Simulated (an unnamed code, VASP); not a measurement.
One calculation of Sn2Te3Pt, two programs

```
Sn Te Pt
1.0
     5.82139    0.00000    0.00000
     0.00000    5.82139    0.00000
     0.00000    0.00000    5.69989
Sn Te Pt
2 3 1
Direct
  0.00000 0.50000 0.50000
  0.50000 0.00000 0.50000
  0.00000 0.00000 0.50000
  0.50000 0.50000 0.00000
  0.00000 0.00000 0.00000
  0.50000 0.50000 0.50000
```

Alike in both runs: task relaxation of cell and atoms; functional PBE; k mesh 6 × 6 × 8; occupations gaussian, width 0.1 eV; no spin polarisation.

```csv
,VASP,unnamed code
version,VASP 6.6.1,unnamed code
potentials or method,"VASP PAW PBE potentials, release 64 (Sn_d, Te, Pt)","scalar-relativistic, plane waves, PAW"
plane-wave cutoff (eV),600,420
valence electrons in the cell,56,94
```

```tsv
	VASP	unnamed code	unnamed code less VASP
gap on the k mesh at the Fermi level, each at its own relaxed structure (eV)	none	none	-
relaxed volume (Å³/atom)	32.17	32.17	+0.005
relaxed length of the cell vector where the two differ most in proportion (Å)	5.666	5.667	+0.0013
```

A gap of «none» marks a metal or a gap that the smearing closes. VASP's potentials hold 56 valence electrons a cell and the unnamed code's 94, so a difference there can come from the potentials and not from the codes.

Spin-orbit coupling is off throughout.

Cost of the runs:

|  | VASP | unnamed code |
| --- | --- | --- |
| wall time | not given | 137 s |
| run on | 1 core | 1 thread |
| processor | Intel Xeon 6975P-C (Granite Rapids) | Arm Neoverse V1 |
| launch command | `mpirun -np 1 vasp_std > vasp.out` | `dft run input.yaml --threads 1 --pin off --max-ram 2560MiB --backend cpu --events-out ev --progress --plain --runs-dir out` |

Each run was timed once on a shared host, so it is rough. The unnamed code's time covers its whole relaxation, of 4 steps. The unnamed code was a development build.
